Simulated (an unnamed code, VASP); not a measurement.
BeB12 in VASP and in the unnamed code

```
Be B
1.0
     4.69616    0.00000    0.00000
     0.00000    4.69616    0.00000
     0.00000    0.00000    4.69616
Be B
1 12
Cartesian
  2.3481 2.3481 2.3481
  1.1777 2.3481 0.0000
  3.5185 2.3481 0.0000
  0.0000 1.1777 2.3481
  0.0000 3.5185 2.3481
  2.3481 0.0000 1.1777
  2.3481 0.0000 3.5185
  2.3481 1.1777 0.0000
  2.3481 3.5185 0.0000
  1.1777 0.0000 2.3481
  3.5185 0.0000 2.3481
  0.0000 2.3481 3.5185
  0.0000 2.3481 1.1777
```

Alike in both runs: task relaxation of cell and atoms; functional PBE; k mesh 4 × 4 × 4; occupations gaussian, width 0.1 eV; no spin polarisation.

|  | VASP | unnamed code |
| --- | --- | --- |
| version | VASP 6.6.1 | unnamed code |
| potentials or method | VASP PAW PBE potentials, release 64 (Be, B), cutoff 600 eV | scalar-relativistic, plane waves, PAW |
| valence electrons in the cell | 38 | 38 |

```tsv
	VASP	unnamed code	unnamed code less VASP
gap on the k mesh at the Fermi level, each at its own relaxed structure (eV)	none	none	-
relaxed volume (Å³/atom)	9.22	9.20	-0.022
relaxed cell length with the largest relative difference (Å)	4.930	4.926	-0.0040
```

A gap of «none» marks a metal or a gap that the smearing closes.

Noted on VASP's run: the volume moved by over 15 %.

How long it took:

|  | VASP | unnamed code |
| --- | --- | --- |
| wall time | not given | 12 s |
| run on | 1 core | 1 thread |
| processor | Intel Xeon 8259CL | Arm Neoverse V2 |
| launch command | `mpirun -np 1 vasp_std > vasp.out` | `dft run input.yaml --threads 1 --pin off --max-ram 2560MiB --backend cpu --events-out ev --progress --plain --runs-dir out` |

Each time is that of a single run on a host shared with other jobs, which can slow it. The unnamed code's time covers its whole relaxation, of 6 steps. The unnamed code was a development build.
